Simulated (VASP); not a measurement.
Crystal: TePb4Se3.

```
Te Pb Se
1.0
    -3.16071    3.16071    6.30372
     3.16071   -3.16071    6.30372
     3.16071    3.16071   -6.30372
Te Pb Se
1 4 3
Direct
  0.50000 0.50000 0.00000
  0.00000 0.50000 0.50000
  0.75836 0.75836 0.00000
  0.50000 0.00000 0.50000
  0.24164 0.24164 0.00000
  0.75000 0.25000 0.50000
  0.25000 0.75000 0.50000
  0.00000 0.00000 0.00000
```

Base run:

| Item | Value |
| --- | --- |
| Program | VASP 6.6.1 |
| Functional | PBE |
| Potentials or basis | VASP PAW PBE potentials, release 64 (Te, Pb_d, Se) |
| Cutoff | 520 eV |
| k mesh | 8 × 8 × 8 |
| Occupations | gaussian, width 0.01 eV |
| Spin | no spin polarisation |

Its results: band gap on the k mesh 0.29 eV; pressure 0.0 GPa.

Q: The run is repeated on the same cell with these changes: functional from PBE to r2SCAN. What comes out?

A: Band gap on the k mesh 0.56 eV; pressure -0.9 GPa.

Caveats: spin-orbit coupling is left out, which moves the levels of the heavy elements; the PAW data sets were made with another functional, which shifts forces and pressure a little (at least some runs).

A k mesh can miss the band edges.

Wall-clock times with 8 atoms in the input: PBE single point, 24 min on one MPI rank of AMD EPYC (Zen 4); r2SCAN single point, 41 min on 4 MPI ranks of virtual AMD Turin. Launch command of the longer: `mpirun -np 4 vasp_std > vasp.out`. This isn't a like-for-like benchmark. The hosts were shared with other jobs.
